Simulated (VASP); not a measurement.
The system is KYSe2.

```
CELL_PARAMETERS angstrom
4.58094 0.00000 0.00000
0.00000 4.58094 0.00000
0.00000 0.00000 6.47842
ATOMIC_POSITIONS crystal
K 0.00000 0.00000 0.00000
Se 0.00000 0.00000 0.50000
Se 0.50000 0.50000 0.00000
Y 0.50000 0.50000 0.50000
```

```yaml
Program: VASP 6.6.1
Task: relaxation of cell and atoms
Functional: PBEsol
Potentials_or_basis: VASP PAW PBE potentials, release 64 (K_sv, Se, Y_sv)
Cutoff: 600 eV
k_mesh: 6 × 6 × 4
Occupations: fermi-dirac, width 0.03 eV
Spin: no spin polarisation
```

At the start: pressure -7.8 GPa; volume 33.99 Å³/atom.

Task: Where does the relaxation end?

Result: Over 7 steps the energy falls by 243.6 meV/atom and the volume is 26.47 Å³/atom (-22.1 %); space group P4/mmm (No. 123, to 0.1 Å) before and after.

The path:
```
step  energy change (eV)  largest force (eV/Å)  pressure (GPa)  volume (Å³)
   1              0.0000                0.0000           -7.82       135.95
   2             -0.9733                0.0000            0.11       105.79
   3             -0.9735                0.0000           -0.06       106.12
   4             -0.9730                0.0000           -0.34       106.67
   5             -0.9737                0.0000           -0.30       106.48
   6             -0.9737                0.0000           -0.30       106.47
   7             -0.9743                0.0000            0.00       105.88
```

Final structure:
```
K Se Y
1.0
     4.26632    0.00000    0.00000
     0.00000    4.26632    0.00000
     0.00000    0.00000    5.81706
K Se Y
1 2 1
Direct
  0.00000 0.00000 0.00000
  0.00000 0.00000 0.50000
  0.50000 0.50000 0.00000
  0.50000 0.50000 0.50000
```

Caveat: the volume moved by over 15 % at a fixed basis, so the end points are rough; the PAW data sets were made with another functional, which shifts forces and pressure a little.

Timing: the PBEsol cell relaxation behind this (4 atoms in its input) took 15 min on one MPI rank of Intel Xeon Platinum 8375C (Ice Lake). Launch command: `mpirun -np 1 vasp_std > vasp.out`. The host was shared with other jobs, which can slow a run.
